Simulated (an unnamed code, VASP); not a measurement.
# Two plane-wave programs on C

Contents of INCAR:

```
SYSTEM = C
PREC = Accurate
ENCUT = 520
EDIFF = 1E-6
ISMEAR = 0
SIGMA = 0.04
LREAL = .False.
LASPH = .True.
NELM = 120
ALGO = Normal
ISIF = 2
LWAVE = .False.
LCHARG = .False.
LDIPOL = .True.
IDIPOL = 3
DIPOL = 0.5 0.5 0.669
GGA = PS
IVDW = 12
NBANDS = 26
GGA_COMPAT = .False.
NELMDL = -8
```

File KPOINTS:

```
Automatic mesh
0
Gamma
  12 12 1
  0 0 0
```

File POSCAR:

```
C
1.0
    4.9167405030      0.0000000000      0.0000000000
   -2.4583702515      4.2580221794      0.0000000000
    0.0000000000      0.0000000000     23.6795328975
C
8
Direct
    0.8341537323      0.3348462142      0.6680499269
    0.8340258152      0.8325129343      0.6680499269
    0.3333333333      0.3333333333      0.6728240406
    0.3318204525      0.8326408515      0.6680499269
    0.0015128808      0.1674870657      0.6680499269
    0.0000000000      0.6666666667      0.6728240406
    0.4991796010      0.1673591485      0.6680499269
    0.4993075181      0.6651537858      0.6680499269
```

Input for the unnamed code:

```yaml
crystal:
  lattice:
    - [4.916740503, 0.0, 0.0]
    - [-2.4583702515, 4.2580221794, 0.0]
    - [0.0, 0.0, 23.6795328975]
  atoms:
    - { symbol: C, position: [0.8341537323, 0.3348462142, 0.6680499269] }
    - { symbol: C, position: [0.8340258152, 0.8325129343, 0.6680499269] }
    - { symbol: C, position: [0.3333333333, 0.3333333333, 0.6728240406] }
    - { symbol: C, position: [0.3318204525, 0.8326408515, 0.6680499269] }
    - { symbol: C, position: [0.0015128808, 0.1674870657, 0.6680499269] }
    - { symbol: C, position: [0.0, 0.6666666667, 0.6728240406] }
    - { symbol: C, position: [0.499179601, 0.1673591485, 0.6680499269] }
    - { symbol: C, position: [0.4993075181, 0.6651537858, 0.6680499269] }
basis:
  ecutwfc: 420
kpoints:
  mp_grid: { grid: [12, 12, 1] }
hamiltonian:
  xc: pbesol
  dispersion: d3bj
  pseudopotentials: { kind: paw, paw: { folder: soft_1 } }
scf:
  occupations: { method: gaussian, width: 0.04 }
  n_extra_bands: 8
  max_iter: 160
output:
  forces: true
  eigenvalues: true
  write_density: true
  write_potential: true
  elf: true
  volumetric_format: npy
efield:
  axis: 3
  dipole_correction: true
```

Alike in both runs: task single point; functional PBEsol; dispersion D3(BJ); k mesh 12 × 12 × 1; occupations gaussian, width 0.04 eV; no spin polarisation.

|  | VASP | unnamed code |
| --- | --- | --- |
| version | VASP 6.6.1 | unnamed code |
| potentials or method | VASP PAW PBE potentials, release 64 (C) | scalar-relativistic, plane waves, PAW |
| plane-wave cutoff (eV) | 520 | 420 |
| valence electrons in the cell | 32 | 32 |

VASP gave:

| Quantity | Value |
| --- | --- |
| gap on the k mesh at the Fermi level (eV) | none |
| rms of the force components (eV/Å) | 0.532 |

Question: What did the unnamed code give for the same quantities?

Answer: gap on the k mesh at the Fermi level (eV): none; rms of the force components (eV/Å): 0.536.

VASP's potentials were made for PBE, not for PBEsol, and the unnamed code warns of the same on its side. Atom by atom the forces differ by 0.004 eV/Å (rms over components). A gap of «none» marks a metal or a gap that the smearing closes. The unnamed code's warnings: xc potential rough in thin density.

Cost of the runs:

- unnamed code: 6.3 s of wall time on 4 threads of an Intel Xeon Platinum 8259CL (Skylake/Cascade Lake), started by `dft run input.yaml --threads 4 --pin off --max-ram 10240MiB --backend cpu --events-out ev --progress --plain --runs-dir out`.

Each run was timed once on a shared host, so it is rough. A run may also have computed things that aren't shown. The unnamed code was a development build. These times show the scale of the cost.
